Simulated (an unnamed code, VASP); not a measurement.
One calculation of PC5, two programs

```
CELL_PARAMETERS angstrom
0.00000 3.29824 3.29824
3.29824 0.00000 3.29824
3.29824 3.29824 0.00000
ATOMIC_POSITIONS crystal
P 0.00000 0.00000 0.00000
C 0.12500 0.62500 0.62500
C 0.62500 0.62500 0.62500
C 0.62500 0.12500 0.62500
C 0.62500 0.62500 0.12500
C 0.25000 0.25000 0.25000
```

Alike in both runs: task relaxation of cell and atoms; functional PBE; k mesh 4 × 4 × 4; occupations gaussian, width 0.2 eV; no spin polarisation.

```csv
,VASP,unnamed code
version,VASP 6.6.1,unnamed code
potentials or method,"VASP PAW PBE potentials, release 64 (P, C)","scalar-relativistic, plane waves, PAW"
plane-wave cutoff (eV),600,420
valence electrons in the cell,25,25
```

The unnamed code gave:

```
gap on the k mesh at the Fermi level, each at its own relaxed structure (eV)  : none
relaxed volume (Å³/atom)                                                      : 9.40
relaxed length of the cell vector where the two differ most in proportion (Å) : 4.304
```

Q: Which values does VASP return?

A: gap on the k mesh at the Fermi level, each at its own relaxed structure (eV): none; relaxed volume (Å³/atom): 9.21; relaxed length of the cell vector where the two differ most in proportion (Å): 4.275.

A gap of «none» marks a metal or a gap that the smearing closes.

The k mesh is coarse, so the values compare programs but aren't converged. Noted on VASP's run: the volume moved by over 15 %.

Cost of the runs:

|  | VASP | unnamed code |
| --- | --- | --- |
| wall time | not given | 15 s |
| run on | 1 core | 1 thread |
| processor | Intel Xeon 8481C | Arm Neoverse V1 |
| launch command | `mpirun -np 1 vasp_std > vasp.out` | `dft run input.yaml --threads 1 --pin off --max-ram 2560MiB --backend cpu --events-out ev --progress --plain --runs-dir out` |

Each time is that of a single run on a shared host, so it is rough. The unnamed code's time covers its whole relaxation, of 10 steps. The unnamed code was a development build.
